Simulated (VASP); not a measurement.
# Fe (Fm-3m) in VASP: single point with PBE

Aim: the single point of Fe with PBE.

Program: VASP 6.6.1. These are calculated values, not measurements. Logs are shortened: lines on timing, memory, paths and dates and some standing lists are left out, and cuts for length are marked.

### Step 1. The cell of the first run

The structure is cubic, space group Fm-3m (No. 225). Conventional cell: a = 3.510 Å, b = 3.510 Å, c = 3.510 Å, α = 90.00°, β = 90.00°, γ = 90.00°. Fe (site symmetry m-3m) has 12 Fe at 2.48 Å within 3.3 Å.

This isn't the form of Fe at room conditions, which is bcc.

### Step 2. Single point, PBE

The input, INCAR:

```
SYSTEM = Fe
ALGO = Normal
EDIFF = 1E-6
ENCUT = 600
GGA = PE
GGA_COMPAT = .False.
ISIF = 2
ISMEAR = -1
LASPH = .True.
LCHARG = .False.
LREAL = .False.
LWAVE = .False.
NBANDS = 10
NELM = 120
PREC = Accurate
SIGMA = 0.0577
```

The input, KPOINTS:

```
k-points
0
Gamma
  16 16 16
  0 0 0
```

The input, POSCAR:

```
Fe
1.0
    0.0000000000      1.7552300000      1.7552300000
    1.7552300000      0.0000000000      1.7552300000
    1.7552300000      1.7552300000      0.0000000000
Fe
1
Direct
    0.0000000000      0.0000000000      0.0000000000
```

Potentials or basis: VASP PAW PBE potentials, release 64 (Fe).

Command:

```
cat potpaw_PBE.64/Fe/POTCAR > POTCAR
mpirun -np 1 vasp_std > vasp.out
```

OUTCAR:

```text
SYSTEM = Fe
   EDIFF = 1E-6
   ENCUT = 600
   GGA = PE
   ISIF = 2
   ISMEAR = -1
   LASPH = .True.
   LREAL = .False.
   NELM = 120
   PREC = Accurate

 ion  position               nearest neighbor table
   1  0.000  0.000  0.000-

  LATTYP: Found a face centered cubic cell.
 ALAT       =     3.5104600000

  Lattice vectors:

 A1 = (   0.0000000000,   1.7552300000,   1.7552300000)
 A2 = (   1.7552300000,   0.0000000000,   1.7552300000)
 A3 = (   1.7552300000,   1.7552300000,   0.0000000000)

Analysis of symmetry for initial positions (statically):
=====================================================================
 Subroutine PRICEL returns:
 Original cell was already a primitive cell.

 Routine SETGRP: Setting up the symmetry group for a
 face centered cubic supercell.

 Subroutine GETGRP returns: Found 48 space group operations
 (whereof 48 operations were pure point group operations)
 out of a pool of 48 trial point group operations.

The static configuration has the point symmetry O_h .

Analysis of symmetry for dynamics (positions and initial velocities):
=====================================================================
 Subroutine PRICEL returns:
 Original cell was already a primitive cell.

 Routine SETGRP: Setting up the symmetry group for a
 face centered cubic supercell.

 Subroutine GETGRP returns: Found 48 space group operations
 (whereof 48 operations were pure point group operations)
 out of a pool of 48 trial point group operations.

The dynamic configuration has the point symmetry O_h .

 Subroutine INISYM returns: Found 48 space group operations
 (whereof 48 operations are pure point group operations),
 and found     1 'primitive' translations

----------------------------------------------------------------------------------------

                                     Primitive cell

  volume of cell :      10.8151

  direct lattice vectors                    reciprocal lattice vectors
     0.000000000  1.755230000  1.755230000    -0.284862952  0.284862952  0.284862952
     1.755230000  0.000000000  1.755230000     0.284862952 -0.284862952  0.284862952
     1.755230000  1.755230000  0.000000000     0.284862952  0.284862952 -0.284862952

  length of vectors
     2.482270071  2.482270071  2.482270071     0.493397107  0.493397107  0.493397107

  position of ions in fractional coordinates (direct lattice)
     0.000000000  0.000000000  0.000000000

  ion indices of the primitive-cell ions
   primitive index   ion index
[... 72 lines left out ...]
   NELM   =    120;   NELMIN=  2; NELMDL= -5     # of ELM steps
   EDIFF  = 0.1E-05   stopping-criterion for ELM
   LREAL  =      F    real-space projection
   EDIFFG = 0.1E-04   stopping-criterion for IOM
   NSW    =      0    number of steps for IOM
   IBRION =     -1    ionic relax: 0-MD 1-quasi-New 2-CG
   NFREE  =      0    steps in history (QN), initial steepest desc. (CG)
   ISIF   =      2    stress and relaxation
   ISYM   =      2    0-nonsym 1-usesym 2-fastsym
   POTIM  = 0.5000    time-step for ionic-motion
   TEBEG  =    0.0;   TEEND  =   0.0 temperature during run
   PSTRESS=    0.0 pullay stress
   NELECT =       8.0000    total number of electrons
   NUPDOWN=      -1.0000    fix difference up-down
   EMIN   =  10.00;   EMAX   =-10.00  energy-range for DOS
   EFERMI =   0.00;   METHOD = LEGACY
   ISMEAR =    -1;   SIGMA  =   0.06  broadening in eV -4-tet -1-fermi 0-gaus
   EFERMI_NEDOS =   21; number of points for ismear=-14 and -15
   IALGO  =     38    algorithm
   IMIX   =      4    mixing-type and parameters
     AMIX     =   0.40;   BMIX     =  1.00
     AMIX_MAG =   1.60;   BMIX_MAG =  1.00
  volume/ion in A,a.u.               =      10.82        72.98
  Fermi-wavevector in a.u.,A,eV,Ry     =   1.480565  2.797862 29.824958  2.192073
  Thomas-Fermi vector in A             =   2.594583
   LORBIT       =      0    0 simple, 1 ext, 2 COOP (PROOUT), +10 PAW based schemes
   GGA     = PE    functional components
   LHFCALC =     F    Hartree Fock is set to
   AEXX    =    0.0000 exact exchange contribution
   IVDW    =     0    specifies the selected vdW correction
   LEPSILON=     F    determine dielectric tensor
   LRPA    =     F    only Hartree local field effects (RPA)
 non-spin polarized calculation
  energy-cutoff  :      600.00
  volume of cell :       10.82
 maximum number of plane-waves:       376
   NGX =  9   NGY =  9   NGZ =  9

 number of electron       7.9999999 magnetization

 Free energy of the ion-electron system (eV)
  ---------------------------------------------------
  ext. energy  EPLUGINS =         0.00000000
  ---------------------------------------------------
  free energy    TOTEN  =        -8.05906964 eV

  energy without entropy =       -8.03946995  energy(sigma->0) =       -8.04926980

 E-fermi :   6.2080     XC(G=0): -13.4473

 val. band max:        6.1989674237   @ k =  -0.3125   0.5000   0.1875
 cond. band min:       6.2131832162   @ k =  -0.3750   0.4375   0.1875
 fundamental gap:      0.0142157925
 Fermi energy:         6.2079651321

 k-point     1 :       0.0000    0.0000    0.0000
  band No.  band energies     occupation
      1      -2.3208      2.00000
      2       4.6949      2.00000
      3       4.6949      2.00000
      4       4.6949      2.00000
      5       6.1240      1.62144
      6       6.1240      1.62144
      7      29.0574      0.00000
      8      34.1683      0.00000
      9      34.1683      0.00000
     10      34.1683      0.00000
[... 287 lines left out ...]
 k-point    24 :      -0.0625    0.0625    0.0000
  band No.  band energies     occupation
      1      -1.8998      2.00000
      2       4.5354      2.00000
      3       4.8047      2.00000
      4       4.8264      2.00000
      5       6.0047      1.94270
      6       6.1428      1.51176
      7      28.4168      0.00000
      8      30.7984      0.00000
      9      32.8913      0.00000
     10      34.7076      0.00000

 [... further k-points ...]
[... 5 lines left out ...]
  --------------------------------------------------------------------------------------
  -------------------------------------------------------------------------------------
  Total       -0.9300173     -0.9300173     -0.9300173      0.0000000     -0.0000000     -0.0000000
  in kB     -137.7747174   -137.7747174   -137.7747174      0.0000000     -0.0000000     -0.0000000
  external PRESSURE =    -137.7747174 kB  Pullay stress =       0.0000000 kB

 VOLUME and BASIS-vectors are now :
 -----------------------------------------------------------------------------
  energy-cutoff  :      600.00
  volume of cell :       10.82
      direct lattice vectors                 reciprocal lattice vectors
     0.000000000  1.755230000  1.755230000    -0.284862952  0.284862952  0.284862952
     1.755230000  0.000000000  1.755230000     0.284862952 -0.284862952  0.284862952
     1.755230000  1.755230000  0.000000000     0.284862952  0.284862952 -0.284862952

 POSITION                                       TOTAL-FORCE (eV/Angst)
 -----------------------------------------------------------------------------------
      0.00000      0.00000      0.00000         0.000000      0.000000      0.000000
 -----------------------------------------------------------------------------------
    total drift:                                0.000000     -0.000000     -0.000000

  FREE ENERGIE OF THE ION-ELECTRON SYSTEM (eV)
  ---------------------------------------------------
  free  energy   TOTEN  =        -8.0590696447 eV

  energy  without entropy=       -8.0394699536  energy(sigma->0) =       -8.04926980
```

stdout:

```text
POSCAR found type information on POSCAR Fe
 POSCAR found :  1 types and       1 ions
 scaLAPACK will be used
 LDA part: xc-table for (Slater+PW92), standard interpolation
 POSCAR, INCAR and KPOINTS ok, starting setup
 FFT: planning ... GRIDC
 FFT: planning ... GRID_SOFT
 FFT: planning ... GRID
 WAVECAR not read
 entering main loop
```

Run time: 25 s. Hardware: 1 thread of Intel Xeon 8259CL, shared host; peak memory 0.14 GiB.

Results:

```yaml
Free_energy: -8.0591 eV
Pressure: -13.8 GPa
Band_gap_on_the_k_mesh: zero (bands 4 and 5 overlap by 1.92 eV)
```

Levels at points of the mesh, in eV from the Fermi level:
```tsv
k point	band 2	band 3	band 4	band 5	band 6	band 7
(0.00, 0.00, 0.00)	-1.51	-1.51	-1.51	-0.08	-0.08	22.85
(0.50, 0.00, 0.00)	-1.60	-1.60	0.19	0.90	0.90	7.79
(0.50, 0.50, 0.00)	-3.88	0.87	1.15	1.15	3.11	11.13
```

Caveat: the cell stands under tension; the run has no spin polarisation. Spin polarisation is off, so any magnetic state and its effect on volume and gap are missing.
